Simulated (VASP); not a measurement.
Here is a VASP 6.6.1 calculation.

Contents of INCAR:

```
SYSTEM = Ba2Tl5V3O12
PREC = Accurate
ENCUT = 600
EDIFF = 1E-6
ISMEAR = 0
SIGMA = 0.02
LREAL = .FALSE.
LASPH = .TRUE.
NELM = 120
ALGO = Normal
ISIF = 2
LWAVE = .FALSE.
LCHARG = .TRUE.
GGA = PE
LVHAR = .TRUE.
NBANDS = 115
GGA_COMPAT = .FALSE.
KPAR = 4
```

File KPOINTS:

```
Automatic mesh
0
G
  4 4 4
  0 0 0
```

Contents of POSCAR:

```
Ba2Tl5V3O12
1.0
    6.6527176805      0.0494607010      0.0201682777
    2.8606957653      8.3646430589      0.0038387833
    2.6827912850      2.4693631733      9.1956870592
Ba V Tl O
2 3 5 12
Direct
    0.8041898841      0.0466455813      0.0226405653
    0.2120533685      0.9515720689      0.3401192542
    0.7454034471      0.7079546142      0.3358236790
    0.2596280300      0.2659868424      0.0322504454
    0.0407414294      0.0769519477      0.6610616157
    0.2563637074      0.3984725402      0.3500304508
    0.5896622194      0.3486650541      0.6055267538
    0.5732704775      0.8806941712      0.6684228490
    0.7455165249      0.4966379833      0.1164757662
    0.1189078153      0.6420598635      0.7430290379
    0.2843296936      0.0971719578      0.5417489592
    0.8534970323      0.4957516242      0.3438563694
    0.4025516026      0.2044829460      0.1728221753
    0.8841422001      0.0537740146      0.5596720751
    0.1401730808      0.4795545634      0.9889887637
    0.5462677381      0.7363056278      0.4871180086
    0.9059389732      0.2427861075      0.7326243234
    0.6154340370      0.8005835043      0.1885674460
    0.0553797798      0.1645128403      0.1016441550
    0.0820885322      0.9040364968      0.8070838597
    0.4417745134      0.2012315931      0.8918691378
    0.9426859140      0.8041680570      0.3086243096
```

Potentials or basis: VASP PAW PBE potentials, release 64 (Ba_sv, V_sv, Tl_d, O).

Run with:

```bash
$ cat potpaw_PBE.64/Ba_sv/POTCAR potpaw_PBE.64/V_sv/POTCAR potpaw_PBE.64/Tl_d/POTCAR potpaw_PBE.64/O/POTCAR > POTCAR
$ mpirun -np 4 vasp_std > vasp.out
```

(1) Predict the band gap on the k mesh.

(2) Estimate the largest force.

(3) Estimate the pressure.

Results:

(1) 2.87 eV (least direct gap 3.01 eV).

(2) 0.190 eV/Å.

(3) 0.4 GPa.

Caveat: spin-orbit coupling is left out, which moves the levels of the heavy elements.

The PBE single point behind this (22 atoms in its input) took 20 min on 4 MPI ranks of Intel Xeon 6975P-C (Granite Rapids). The host was shared with other jobs.
